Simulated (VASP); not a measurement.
Here is a VASP 6.6.1 calculation.

INCAR

```
PREC = Accurate
ENCUT = 520
EDIFF = 1E-6
ISMEAR = -1
SIGMA = 0.181
LREAL = Auto
LASPH = T
NELM = 60
ALGO = Normal
ISIF = 2
LWAVE = F
LCHARG = T
GGA = PE
LELF = T
LVHAR = T
NBANDS = 149
```

File KPOINTS:

```
Automatic mesh
0
Gamma
  3 3 3
```

The input POSCAR:

```
Ti
1.0
    7.4036360000      0.0242520000     -0.1156530000
    0.0242520000      7.2584860000     -0.3764210000
   -0.1156530000     -0.3764210000      7.4221130000
Ti
22
Direct
    0.5975700514      0.0536364516      0.1510084844
    0.6343711365      0.8325592449      0.5774452266
    0.3097503247      0.4747294835      0.8656451004
    0.6077398832      0.3013278050      0.9613048957
    0.8831299310      0.8272981610      0.3716200270
    0.0627094041      0.9299453493      0.6475139604
    0.1581867165      0.5646737798      0.2032547889
    0.0006942314      0.5273168065      0.4709075604
    0.1205217981      0.8219523508      0.9803816030
    0.4931990069      0.7539157053      0.8700909591
    0.3411199500      0.6566759947      0.4806860552
    0.7842792717      0.5386148503      0.7557712056
    0.4166112102      0.1100777935      0.6413747126
    0.8595683498      0.1799093911      0.5482858991
    0.2126362453      0.1851812584      0.4130627436
    0.0361563538      0.3459085763      0.8430946318
    0.6051240679      0.5749591697      0.1897097813
    0.2620454877      0.1832521546      0.0147296598
    0.8129542478      0.9910863561      0.8790716030
    0.5709212974      0.3626654542      0.4326760496
    0.8700855488      0.2127485652      0.1995764685
    0.3490133044      0.8672168135      0.2274890356
```

Potentials or basis: VASP PAW PBE potentials, release 64 (Ti_sv).

Command:

```console
$ cat potpaw_PBE.64/Ti_sv/POTCAR > POTCAR
$ mpirun -np 1 vasp_std > vasp.out
```

(1) Predict the band gap on the k mesh.

(2) Estimate the pressure.

## Answers

(1) zero (bands 132 and 133 overlap by 0.01 eV).

(2) 3.8 GPa.

Caveat: the atoms stand as in a frame of molecular dynamics.

Time and hardware: the PBE single point behind this (22 atoms in its input) took 1.7 h of wall time on one MPI rank of Intel Xeon 8259CL. The host was shared with other jobs.
